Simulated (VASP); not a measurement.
Wanted: the native input for a VASP 6.6.1 run.

- Task: single point
- Functional: PBE
- Potentials or basis: VASP PAW PBE potentials, release 64 (Zn, Cd, S)
- Cutoff: 520 eV
- k mesh: 4 × 4 × 2
- Occupations: gaussian, width 0.1 eV
- Spin: no spin polarisation
- Dipole correction: no
- Further INCAR settings: ALGO = Normal; EDIFF = 1e-06; NBANDS = 36

The structure of ZnCd2S3 lies in POSCAR:

```
ZnCd2S3
1.0
    4.8940323453      0.0000000000      0.0000000000
    0.0000000000      4.8940323453      0.0000000000
    0.0000000000      0.0000000000      5.5358584635
Zn Cd S
1 2 3
Direct
    0.5000000000      0.5000000000      0.5000000000
    0.0000000000      0.5000000000      0.0000000000
    0.5000000000      0.0000000000      0.0000000000
    0.0000000000      0.5000000000      0.5000000000
    0.5000000000      0.0000000000      0.5000000000
    0.0000000000      0.0000000000      0.5000000000
```

The cell was generated, and may not be a known phase.

The input as run:

INCAR

```
PREC = Accurate
ENCUT = 520
EDIFF = 1E-6
ISMEAR = 0
SIGMA = 0.1
LREAL = False
LASPH = True
NELM = 80
ALGO = Normal
ISIF = 2
LWAVE = False
LCHARG = False
GGA = PE
NBANDS = 36
```

KPOINTS

```
Automatic mesh
0
Gamma
  4 4 2
```

Potentials or basis: VASP PAW PBE potentials, release 64 (Zn, Cd, S).

Launch:

```sh
$ cat potpaw_PBE.64/Zn/POTCAR potpaw_PBE.64/Cd/POTCAR potpaw_PBE.64/S/POTCAR > POTCAR
$ mpirun -np 1 vasp_std > vasp.out
```

Results of the run:

The pressure is 0.3 GPa. The band gap on the k mesh is zero (bands 27 and 28 overlap by 2.28 eV).

Caveat: the k points lie up to 0.57 Å⁻¹ apart, too coarse for converged energies and pressures of a metal.

Run time: 26 s on 1 thread of AMD EPYC 9R45 96-Core Processor (Zen 5) (shared host), peak memory 0.21 GiB.
